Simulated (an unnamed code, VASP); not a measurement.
## KTaO3: VASP beside the unnamed code

The input INCAR:

```
SYSTEM = KTaO3
PREC     = Accurate       ! precision mode
ENCUT    = 700            ! plane-wave cutoff, eV
EDIFF    = 1E-6           ! SCF threshold, eV
ISMEAR   = 0              ! smearing method
SIGMA    = 0.05           ! smearing width, eV
LREAL    = .False.        ! projectors in reciprocal space
LASPH    = .True.         ! aspherical terms in the spheres
NELM     = 120            ! most SCF steps
ALGO     = Normal         ! electronic algorithm
ISIF     = 2              ! what is computed and relaxed
LWAVE    = .False.        ! write WAVECAR
LCHARG   = .True.         ! write CHGCAR
GGA      = PS             ! functional
LELF     = .True.         ! ELF
LVHAR    = .True.       
NBANDS   = 28             ! bands
GGA_COMPAT= .False.
```

Contents of KPOINTS:

```
Automatic mesh
0
Gamma
  8 8 8
  0 0 0
```

Contents of POSCAR:

```
KTaO3
1.0
    3.9853580911      0.0000000000      0.0000000000
    0.0000000000      3.9853580911      0.0000000000
    0.0000000000      0.0000000000      3.7661633961
K Ta O
1 1 3
Direct
    0.5000000000      0.5000000000      0.5000000000
    0.0000000000      0.0000000000      0.0000000000
    0.5000000000      0.0000000000      0.0000000000
    0.0000000000      0.5000000000      0.0000000000
    0.0000000000      0.0000000000      0.5000000000
```

Input for the unnamed code:

```yaml
crystal:
  lattice:
    - [3.9853580911, 0.0, 0.0]
    - [0.0, 3.9853580911, 0.0]
    - [0.0, 0.0, 3.7661633961]
  atoms:
    - { symbol: K, position: [0.5, 0.5, 0.5] }
    - { symbol: Ta, position: [0.0, 0.0, 0.0] }
    - { symbol: O, position: [0.5, 0.0, 0.0] }
    - { symbol: O, position: [0.0, 0.5, 0.0] }
    - { symbol: O, position: [0.0, 0.0, 0.5] }
basis:
  ecutwfc: 520.0
kpoints:
  mp_grid: { grid: [8, 8, 8] }
hamiltonian:
  xc: pbesol
  pseudopotentials: { kind: paw }
scf:
  occupations: { method: gaussian, width: 0.05 }
output:
  forces: true
  stress: true
  eigenvalues: true
```

Change from the starting cell: normal strain along x +0.0000, normal strain along z -0.0550.

Alike in both runs: task single point; functional PBEsol; k mesh 8 × 8 × 8; occupations gaussian, width 0.05 eV; no spin polarisation.

|  | VASP | unnamed code |
| --- | --- | --- |
| version | VASP 6.6.1 | unnamed code |
| potentials or method | VASP PAW PBE potentials, release 64 (K_sv, Ta_sv_GW, O) | scalar-relativistic, plane waves, PAW |
| plane-wave cutoff (eV) | 700 | 520 |
| valence electrons in the cell | 40 | 40 |

|  | VASP | unnamed code | unnamed code less VASP |
| --- | --- | --- | --- |
| gap on the k mesh at the Fermi level (eV) | 2.13 | 2.14 | +0.009 |
| least direct gap on the mesh (eV) | 2.67 | 2.67 | +0.003 |
| pressure (GPa) | 14.9 | 14.5 | -0.44 |
| traceless stress, the component that is largest in VASP (GPa) | 19.45 | 19.16 | -0.293 |

VASP's potentials were made for PBE, not for PBEsol. With one functional, cell and mesh, what is left measures potentials, basis and numerics.

Spin-orbit coupling is off throughout.

Run times:

- unnamed code: 17 s of wall time on 1 thread of an Arm Neoverse N1, started by `dft run input.yaml --threads 1 --pin off --max-ram 2048MiB --backend cpu --events-out ev --progress --plain --runs-dir out`.

Each run was timed once on a shared host, so it is rough. A time includes anything else that the run computed. The unnamed code was a development build.
